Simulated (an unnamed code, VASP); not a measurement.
**Two plane-wave programs on SrCl2**

```
CELL_PARAMETERS angstrom
4.18711 0.00000 0.00000
-2.09356 3.62615 0.00000
0.00000 0.00000 31.15339
ATOMIC_POSITIONS crystal
Sr 0.33333 0.66667 0.28889
Cl 0.66667 0.33333 0.34198
Cl 0.66667 0.33333 0.23580
```

Alike in both runs: task single point; functional PBE; k mesh 12 × 12 × 1; occupations fermi-dirac, width 0.02 eV; no spin polarisation.

|  | VASP | unnamed code |
| --- | --- | --- |
| version | VASP 6.6.1 | unnamed code |
| potentials or method | VASP PAW PBE potentials, release 64 (Sr_sv, Cl) | plane waves, PAW |
| plane-wave cutoff (eV) | 520 | 420 |
| valence electrons in the cell | 24 | 24 |

VASP gave:

```
gap on the k mesh at the Fermi level (eV) : 5.02
rms of the force components (eV/Å)        : 0.030
```

Question: What did the unnamed code give for the same quantities?

Answer: gap on the k mesh at the Fermi level (eV): 5.03; rms of the force components (eV/Å): 0.020.

Atom by atom the forces differ by 0.010 eV/Å (rms over components). The unnamed code's warnings: xc potential rough in thin density.

Cost of the runs:

- unnamed code: 11 s of wall time on 2 threads of an AMD EPYC 7R13 (Zen 3), started by `dft run input.yaml --threads 2 --pin off --max-ram 29491MiB --backend cpu --events-out ev --progress --plain --runs-dir out`.

Each time is that of a single run on a host shared with other jobs, which can slow it. A time includes anything else that the run computed. The unnamed code was a development build. These times show the scale of the cost.
